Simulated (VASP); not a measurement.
# Ag in VASP: single point with PBE

Aim: the single point of Ag with PBE.

Program: VASP 6.6.1. These are calculated values, not measurements. Logs are shortened: lines on timing, memory, paths and dates and some standing lists are left out, and cuts for length are marked.

**1. The cell of the first run**

The cell holds a wire or tube with vacuum around it, 1 atom: a = 6.152 Å, b = 5.048 Å, c = 24.876 Å, α = 90.00°, β = 90.00°, γ = 90.00°.

**2. Single point, PBE, collinear spin**

INCAR reads:

```
SYSTEM = Ag
ALGO = Normal
DIPOL = 0.5 0.5 0.663
EDIFF = 1E-6
ENCUT = 400
GGA = PE
GGA_COMPAT = .False.
IDIPOL = 3
ISIF = 2
ISMEAR = 0
ISPIN = 2
LASPH = .True.
LCHARG = .False.
LDIPOL = .True.
LMAXMIX = 4
LORBIT = 11
LREAL = .False.
LWAVE = .False.
MAGMOM = 1
NBANDS = 16
NELM = 200
NELMDL = -8
PREC = Accurate
SIGMA = 0.1
```

KPOINTS reads:

```
k-points
0
Gamma
  4 5 1
  0 0 0
```

POSCAR reads:

```
Ag
1.0
    6.1519964200      0.0000000000      0.0000000000
    0.0000000000      5.0480000000      0.0000000000
    0.0000000000      0.0000000000     24.8757494014
Ag
1
Direct
    0.7506490941      0.8596917258      0.6627437443
```

Potentials or basis: VASP PAW PBE potentials, release 64 (Ag).

Run with:

```
$ cat potpaw_PBE.64/Ag/POTCAR > POTCAR
$ mpirun -np 1 vasp_std > vasp.out
```

OUTCAR:

```text
SYSTEM = Ag
   EDIFF = 1E-6
   ENCUT = 400
   GGA = PE
   ISIF = 2
   ISMEAR = 0
   ISPIN = 2
   LASPH = .True.
   LORBIT = 11
   LREAL = .False.
   NELM = 200
   NELMDL = -8
   PREC = Accurate

 ion  position               nearest neighbor table
   1  0.751  0.860  0.663-

  LATTYP: Found a simple orthorhombic cell.
 ALAT       =     5.0480000000
 B/A-ratio  =     1.2186997662
 C/A-ratio  =     4.9278425914

  Lattice vectors:

 A1 = (   0.0000000000,  -5.0480000000,   0.0000000000)
 A2 = (   6.1519964200,   0.0000000000,   0.0000000000)
 A3 = (   0.0000000000,   0.0000000000,  24.8757494014)

Analysis of symmetry for initial positions (statically):
=====================================================================
 Subroutine PRICEL returns:
 Original cell was already a primitive cell.

 Routine SETGRP: Setting up the symmetry group for a
 simple orthorhombic supercell.

 Subroutine GETGRP returns: Found  8 space group operations
 (whereof  1 operations were pure point group operations)
 out of a pool of  8 trial point group operations.

The static configuration has the point symmetry C_1 .
 The point group associated with its full space group is D_2h.

Analysis of symmetry for dynamics (positions and initial velocities):
=====================================================================
 Subroutine PRICEL returns:
 Original cell was already a primitive cell.

 Routine SETGRP: Setting up the symmetry group for a
 simple orthorhombic supercell.

 Subroutine GETGRP returns: Found  8 space group operations
 (whereof  1 operations were pure point group operations)
 out of a pool of  8 trial point group operations.

The dynamic configuration has the point symmetry C_1 .
 The point group associated with its full space group is D_2h.

Analysis of structural, dynamic, and magnetic symmetry:
=====================================================================
 Subroutine PRICEL returns:
 Original cell was already a primitive cell.

 Routine SETGRP: Setting up the symmetry group for a
 simple orthorhombic supercell.

 Subroutine GETGRP returns: Found  8 space group operations
 (whereof  1 operations were pure point group operations)
 out of a pool of  8 trial point group operations.

The overall configuration has the point symmetry C_1 .
 The point group associated with its full space group is D_2h.

 Subroutine INISYM returns: Found  8 space group operations
 (whereof  1 operations are pure point group operations),
 and found     1 'primitive' translations

----------------------------------------------------------------------------------------

                                     Primitive cell

  volume of cell :     772.5233

  direct lattice vectors                    reciprocal lattice vectors
     6.151996420  0.000000000  0.000000000     0.162548859  0.000000000  0.000000000
     0.000000000  5.048000000  0.000000000     0.000000000  0.198098257  0.000000000
     0.000000000  0.000000000 24.875749401     0.000000000  0.000000000  0.040199794

  length of vectors
     6.151996420  5.048000000 24.875749401     0.162548859  0.198098257  0.040199794

  position of ions in fractional coordinates (direct lattice)
     0.750649094  0.859691726  0.662743744

  ion indices of the primitive-cell ions
   primitive index   ion index
                 1           1

----------------------------------------------------------------------------------------

 KPOINTS: k-points

Automatic generation of k-mesh.
 Grid dimensions read from file:
 generate k-points for:    4    5    1

 Generating k-lattice:

  Cartesian coordinates                     Fractional coordinates (reciprocal lattice)
     0.040637215  0.000000000  0.000000000     0.250000000  0.000000000  0.000000000
     0.000000000  0.039619651  0.000000000     0.000000000  0.200000000  0.000000000
     0.000000000  0.000000000  0.040199794     0.000000000  0.000000000  1.000000000

  Length of vectors
     0.040637215  0.039619651  0.040199794

  Shift w.r.t. Gamma in fractional coordinates (k-lattice)
     0.000000000  0.000000000  0.000000000

 Subroutine IBZKPT returns following result:
 ===========================================

 Found      9 irreducible k-points:

 Following reciprocal coordinates:
            Coordinates               Weight
  0.000000  0.000000  0.000000      1.000000
  0.250000  0.000000  0.000000      2.000000
  0.500000  0.000000  0.000000      1.000000
  0.000000  0.200000  0.000000      2.000000
  0.250000  0.200000  0.000000      4.000000
  0.500000  0.200000  0.000000      2.000000
  0.000000  0.400000  0.000000      2.000000
  0.250000  0.400000  0.000000      4.000000
  0.500000  0.400000  0.000000      2.000000
   k-points           NKPTS =      9   k-points in BZ     NKDIM =      9   number of bands    NBANDS=     16
   number of dos      NEDOS =    301   number of ions     NIONS =      1
   total plane-waves  NPLWV = 233280
   dimension x,y,z NGX =    40 NGY =   36 NGZ =  162
   dimension x,y,z NGXF=    80 NGYF=   72 NGZF=  324
   ions per type =               1
   NGX,Y,Z   is equivalent  to a cutoff of  10.81, 11.86, 10.83 a.u.
   NGXF,Y,Z  is equivalent  to a cutoff of  21.62, 23.71, 21.65 a.u.
 SYSTEM =  Ag
   PREC   = accura    normal or accurate (medium, high low for compatibility)
   ISTART =      0    job   : 0-new  1-cont  2-samecut
   ICHARG =      2    charge: 1-file 2-atom 10-const
   ISPIN  =      2    spin polarized calculation?
   LNONCOLLINEAR =      F non collinear calculations
   LSORBIT =      F    spin-orbit coupling
   LASPH  =      T    aspherical Exc in radial PAW
   ENCUT  =  400.0 eV  29.40 Ry    5.42 a.u.  10.03  8.23 40.57*2*pi/ulx,y,z
   NELM   =    200;   NELMIN=  2; NELMDL= -8     # of ELM steps
   EDIFF  = 0.1E-05   stopping-criterion for ELM
   LREAL  =      F    real-space projection
   EDIFFG = 0.1E-04   stopping-criterion for IOM
   NSW    =      0    number of steps for IOM
   IBRION =     -1    ionic relax: 0-MD 1-quasi-New 2-CG
   NFREE  =      0    steps in history (QN), initial steepest desc. (CG)
   ISIF   =      2    stress and relaxation
   ISYM   =      2    0-nonsym 1-usesym 2-fastsym
   POTIM  = 0.5000    time-step for ionic-motion
   TEBEG  =    0.0;   TEEND  =   0.0 temperature during run
   PSTRESS=    0.0 pullay stress
   NELECT =      11.0000    total number of electrons
   NUPDOWN=      -1.0000    fix difference up-down
   EMIN   =  10.00;   EMAX   =-10.00  energy-range for DOS
   EFERMI =   0.00;   METHOD = LEGACY
   ISMEAR =     0;   SIGMA  =   0.10  broadening in eV -4-tet -1-fermi 0-gaus
   EFERMI_NEDOS =   21; number of points for ismear=-14 and -15
   IALGO  =     38    algorithm
   IMIX   =      4    mixing-type and parameters
     AMIX     =   0.40;   BMIX     =  1.00
     AMIX_MAG =   1.60;   BMIX_MAG =  1.00
  volume/ion in A,a.u.               =     772.52      5213.24
  Fermi-wavevector in a.u.,A,eV,Ry     =   0.396797  0.749838  2.142210  0.157448
  Thomas-Fermi vector in A             =   1.343192
   LORBIT       =     11    0 simple, 1 ext, 2 COOP (PROOUT), +10 PAW based schemes
   GGA     = PE    functional components
   LHFCALC =     F    Hartree Fock is set to
   AEXX    =    0.0000 exact exchange contribution
   IVDW    =     0    specifies the selected vdW correction
   LEPSILON=     F    determine dielectric tensor
   LRPA    =     F    only Hartree local field effects (RPA)
 spin polarized calculation
 Gauss-broadening in eV      SIGMA  =   0.10
  energy-cutoff  :      400.00
  volume of cell :      772.52
 maximum number of plane-waves:     14076
   NGX = 21   NGY = 17   NGZ = 81

 dipolmoment           0.000000      0.000000     -0.000000 electrons x Angstroem

 number of electron      10.9999997 magnetization       0.7833360

 dipolmoment           0.000000      0.000000      0.000001 electrons x Angstroem

 Free energy of the ion-electron system (eV)
  ---------------------------------------------------
  ext. energy  EPLUGINS =         0.00000000
  ---------------------------------------------------
  free energy    TOTEN  =        -0.21198946 eV

  energy without entropy =       -0.19912634  energy(sigma->0) =       -0.20555790

 E-fermi :  -4.1143     XC(G=0):  -0.8879

 val. band max:       -4.1717085135   @ k =   0.2500   0.4000   0.0000
 cond. band min:      -4.1099171676   @ k =   0.2500   0.0000   0.0000
 fundamental gap:      0.0617913460
 Fermi energy:        -4.1143197581

 spin component 1

 k-point     1 :       0.0000    0.0000    0.0000
  band No.  band energies     occupation
      1      -7.2750      1.00000
      2      -7.2511      1.00000
      3      -7.2456      1.00000
      4      -7.2349      1.00000
      5      -7.2333      1.00000
      6      -4.7573      1.00000
[... 8 lines left out ...]
     15       1.9317      0.00000
     16       2.8431      0.00000
[... 134 lines left out ...]
 k-point     9 :       0.5000    0.4000    0.0000
  band No.  band energies     occupation
      1      -7.2545      1.00000
      2      -7.2529      1.00000
      3      -7.2466      1.00000
      4      -7.2421      1.00000
      5      -7.2227      1.00000
      6      -4.0856      0.34257
[... 8 lines left out ...]
     15       2.4382      0.00000
     16       2.5821      0.00000
 Fermi energy:        -4.1143197581

 spin component 2

 k-point     1 :       0.0000    0.0000    0.0000
  band No.  band energies     occupation
      1      -7.1105      1.00000
      2      -7.0884      1.00000
      3      -7.0836      1.00000
      4      -7.0744      1.00000
      5      -7.0731      1.00000
      6      -4.2029      0.89493
[... 8 lines left out ...]
     15       2.1702      0.00000
     16       3.0783      0.00000
[... 134 lines left out ...]
 k-point     9 :       0.5000    0.4000    0.0000
  band No.  band energies     occupation
      1      -7.0921      1.00000
      2      -7.0905      1.00000
      3      -7.0844      1.00000
      4      -7.0804      1.00000
      5      -7.0629      1.00000
      6      -3.4921      0.00000
[... 8 lines left out ...]
     15       2.5980      0.00000
     16       2.7570      0.00000

------------------------ aborting loop because EDIFF is reached ----------------------------------------

 vacuum level on the upper side and lower side of the slab       (xc-potential included)         0.005         0.005

  FORCE on cell =-STRESS in cart. coord.  units (eV):
  Direction    XX          YY          ZZ          XY          YZ          ZX
  --------------------------------------------------------------------------------------
  -------------------------------------------------------------------------------------
  Total       -0.1406635     -0.3723674     -0.0560405      0.0000000      0.0000000      0.0000000
  in kB       -0.2917296     -0.7722725     -0.1162255      0.0000000      0.0000000      0.0000000
  external PRESSURE =      -0.3934092 kB  Pullay stress =       0.0000000 kB

 VOLUME and BASIS-vectors are now :
 -----------------------------------------------------------------------------
  energy-cutoff  :      400.00
  volume of cell :      772.52
      direct lattice vectors                 reciprocal lattice vectors
     6.151996420  0.000000000  0.000000000     0.162548859  0.000000000  0.000000000
     0.000000000  5.048000000  0.000000000     0.000000000  0.198098257  0.000000000
     0.000000000  0.000000000 24.875749401     0.000000000  0.000000000  0.040199794

 POSITION                                       TOTAL-FORCE (eV/Angst)
 -----------------------------------------------------------------------------------
      4.61799      4.33972     16.48625         0.000000      0.000000      0.000000
 -----------------------------------------------------------------------------------
    total drift:                               -0.000023     -0.000033      0.000098

  FREE ENERGIE OF THE ION-ELECTRON SYSTEM (eV)
  ---------------------------------------------------
  free  energy   TOTEN  =        -0.2119894563 eV

  energy  without entropy=       -0.1991263408  energy(sigma->0) =       -0.20555790

 vacuum level on the upper side and lower side of the slab         0.283         0.283

 total charge

# of ion       s       p       d       tot
------------------------------------------
    1        0.357   0.001   9.339   9.697

 magnetization (x)

# of ion       s       p       d       tot
------------------------------------------
    1        0.285   0.001  -0.016   0.269
```

Wall time 8.9 min (1 thread of Oxide Virtual Turin-like, shared host); peak memory 0.73 GiB.

Results:

| Property | Result |
| --- | --- |
| Free energy | -0.2120 eV |
| Net moment | 0.78 μB per cell |
| Site moments | Ag +0.27 μB |
| Valence electrons inside the program's atomic spheres | Ag 9.70 |
